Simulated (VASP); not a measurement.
Here is a VASP 6.6.1 calculation.

INCAR

```
SYSTEM = Tl
  ALGO = Normal
  EDIFF = 1E-6
  ENCUT = 520
  GGA = PE
  ISIF = 2
  ISMEAR = -1
  LASPH = .True.
  LCHARG = .False.
  LREAL = .False.
  LWAVE = .False.
  NBANDS = 12
  NELM = 60
  PREC = Accurate
  SIGMA = 0.06122561905347299
```

The input KPOINTS:

```
k-points
0
Gamma
  20 20 20
  0 0 0
```

The input POSCAR:

```
Tl
1.0
   -2.0277822448      2.0277822448      2.0277822448
    2.0277822448     -2.0277822448      2.0277822448
    2.0277822448      2.0277822448     -2.0277822448
Tl
1
Direct
    0.0000000000      0.0000000000      0.0000000000
```

Potentials or basis: VASP PAW PBE potentials, release 64 (Tl_d).

The run is started by

```console
$ cat potpaw_PBE.64/Tl_d/POTCAR > POTCAR
$ mpirun -np 1 vasp_std > vasp.out
```

(1) What does it give for the band gap on the k mesh?

(2) Predict the pressure.

Answers

(1) zero (an odd number of electrons rules out a gap without spin polarisation).

(2) -1.4 GPa.

Caveat: spin-orbit coupling is left out, which moves the levels of the heavy elements.

The PBE single point behind this took 55 s on one MPI rank of Intel Xeon Platinum 8259CL (Skylake/Cascade Lake). The host was shared with other jobs, which can slow a run.
